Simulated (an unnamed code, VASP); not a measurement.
Two plane-wave programs on Mo

INCAR

```
PREC = Accurate
ENCUT = 500
EDIFF = 1E-7
ISMEAR = 0
SIGMA = 0.1
LREAL = False
LASPH = True
NELM = 120
ALGO = Normal
ISIF = 3
LWAVE = False
LCHARG = False
GGA = PE
IBRION = 2
NSW = 90
EDIFFG = -0.04
GGA_COMPAT = False
NELMIN = 4
```

The input KPOINTS:

```
regular mesh
0
Gamma
  6 6 6
```

Contents of POSCAR:

```
Mo
1.0
    0.0000000000      2.6282640351      2.6282640351
    2.6282640351      0.0000000000      2.6282640351
    2.6282640351      2.6282640351      0.0000000000
Mo
2
Direct
    0.5000000000      0.5000000000      0.5000000000
    0.7500000000      0.7500000000      0.7500000000
```

Input for the unnamed code:

```yaml
crystal:
  lattice:
    - [0.0, 2.6282640351, 2.6282640351]
    - [2.6282640351, 0.0, 2.6282640351]
    - [2.6282640351, 2.6282640351, 0.0]
  atoms:
    - { symbol: Mo, position: [0.5, 0.5, 0.5] }
    - { symbol: Mo, position: [0.75, 0.75, 0.75] }
basis:
  ecutwfc: 420
kpoints:
  mp_grid: { grid: [6, 6, 6] }
hamiltonian:
  xc: pbe
scf:
  occupations: { method: gaussian, width: 0.1 }
  lower_state_search: "off"
output:
  forces: true
  stress: true
  eigenvalues: true
relax:
  adjacent_minimum: "off"
  f_tol: 0.04
  max_steps: 70
  cell: { stress_tol: 0.4 }
```

Alike in both runs: task relaxation of cell and atoms; functional PBE; k mesh 6 × 6 × 6; occupations gaussian, width 0.1 eV; no spin polarisation.

|  | VASP | unnamed code |
| --- | --- | --- |
| version | VASP 6.6.1 | unnamed code |
| potentials or method | VASP PAW PBE potentials, release 64 (Mo_sv), cutoff 500 eV | scalar-relativistic, plane waves, PAW |
| valence electrons in the cell | 28 | 28 |

The unnamed code gave:

- gap on the k mesh at the Fermi level, each at its own relaxed structure (eV): none
- relaxed volume (Å³/atom): 22.99
- relaxed cell length with the largest relative difference (Å): 4.021

**Question.** Which values does VASP return?

**Answer.** gap on the k mesh at the Fermi level, each at its own relaxed structure (eV): none; relaxed volume (Å³/atom): 22.97; relaxed cell length with the largest relative difference (Å): 4.020.

A gap of «none» marks a metal or a gap that the smearing closes.

Noted on VASP's run: the volume moved by over 15 %.
